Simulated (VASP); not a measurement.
Input of a VASP 6.6.1 run:

File INCAR:

```
SYSTEM = BN
PREC = Accurate
ENCUT = 600
EDIFF = 1E-7
ISMEAR = 0
SIGMA = 0.01
LREAL = .False.
LASPH = .True.
NELM = 120
ALGO = Normal
ISIF = 3
LWAVE = .False.
LCHARG = .False.
GGA = LIBXC
LIBXC1 = GGA_X_PBE
LIBXC2 = GGA_C_LYP
IBRION = 2
NSW = 60
EDIFFG = -0.1
PSTRESS = -20.0
GGA_COMPAT = .False.
NELMIN = 4
```

The input KPOINTS:

```
Automatic mesh
0
Gamma
  5 5 2
  0 0 0
```

The input POSCAR:

```
BN
1.0
    2.4982400000      0.0000000000      0.0000000000
   -1.2491200000      2.1635390000      0.0000000000
    0.0000000000      0.0000000000      6.6357000000
B N
2 2
Direct
    0.3333333333      0.6666666667      0.2500000000
    0.6666666667      0.3333333333      0.7500000000
    0.3333333333      0.6666666667      0.7500000000
    0.6666666667      0.3333333333      0.2500000000
```

Potentials or basis: VASP PAW PBE potentials, release 64 (B, N).

The run is started by

```console
$ cat potpaw_PBE.64/B/POTCAR potpaw_PBE.64/N/POTCAR > POTCAR
$ mpirun -np 1 vasp_std > vasp.out
```

Estimate the relaxed volume.

11.22 Å³/atom.

What does it give for the relaxed cell?

a = 2.524 Å, b = 2.524 Å, c = 8.133 Å, α = 90.00°, β = 90.00°, γ = 120.00°.

What does it give for the band gap on the k mesh?

4.45 eV (least direct gap 4.95 eV).

What does it give for the space group after relaxing (to 0.1 Å)?

P6_3/mmc (No. 194).

Stress tensor (GPa, compression positive):
```
-2.29  0.00  0.00
 0.00 -2.29  0.00
 0.00  0.00 -1.23
```

Caveat: the k points lie up to 0.57 Å⁻¹ apart in the final cell; the cell is relaxed towards a set pressure, so the run minimises the enthalpy, not the energy; the volume moved by over 15 % at a fixed basis, so the end points are rough; the PAW data sets were made with another functional, which shifts forces and pressure a little. A k mesh can miss the band edges.

Timing: the VASP run behind this (4 atoms in its input) needed 86 s of wall time on one MPI rank of Intel Xeon 8259CL. The host was shared with other jobs, which can slow a run.
